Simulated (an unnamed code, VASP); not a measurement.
# AlN: VASP beside the unnamed code

```xyz
4
Lattice="3.1110 0.0000 0.0000 -1.5555 2.6942 0.0000 0.0000 0.0000 4.9780" Properties=species:S:1:pos:R:3 pbc="T T T"
Al   -0.0289    1.7673   -0.0289
Al    1.5266    0.8692    2.4601
N     0.0000    1.7961    1.9165
N     1.5555    0.8981    4.4055
```

Change from the starting cell: all Al atoms moved -0.050 Å, as atom 1 along Cartesian [1 1 1].

Alike in both runs: task single point; functional r2SCAN; k mesh 12 × 12 × 6; occupations gaussian, width 0.05 eV; no spin polarisation.

|  | VASP | unnamed code |
| --- | --- | --- |
| version | VASP 6.6.1 | unnamed code |
| potentials or method | VASP PAW PBE potentials, release 64 (Al, N) | scalar-relativistic, plane waves, PAW |
| plane-wave cutoff (eV) | 520 | 500 |
| valence electrons in the cell | 16 | 16 |

VASP gave:

- gap on the k mesh at the Fermi level (eV): 4.73
- least direct gap on the mesh (eV): 4.73
- pressure (GPa): -0.7
- traceless stress, the component that is largest in VASP (GPa): -3.53
- rms of the force components (eV/Å): 0.511

Estimate the unnamed code's values.

gap on the k mesh at the Fermi level (eV): 4.69; least direct gap on the mesh (eV): 4.69; pressure (GPa): -0.3; traceless stress, the component that is largest in VASP (GPa): -3.48; rms of the force components (eV/Å): 0.505.

VASP's potentials were made for PBE, not for r2SCAN. Atom by atom the forces differ by 0.005 eV/Å (rms over components). With one functional, cell and mesh, what is left measures potentials, basis and numerics.

How long it took:

|  | VASP | unnamed code |
| --- | --- | --- |
| wall time | not given | 36 s |
| run on | 1 core | 1 thread |
| processor | Intel Xeon 6975P-C (Granite Rapids) | Intel Xeon at 2.7 GHz |
| launch command | `mpirun -np 1 vasp_std > vasp.out` | `dft run input.yaml --threads 1 --pin off --max-ram 2560MiB --backend cpu --events-out ev --progress --plain --runs-dir out` |

Each run was timed once on a host shared with other jobs, which can slow it. A time includes anything else that the run computed. The unnamed code was a development build.
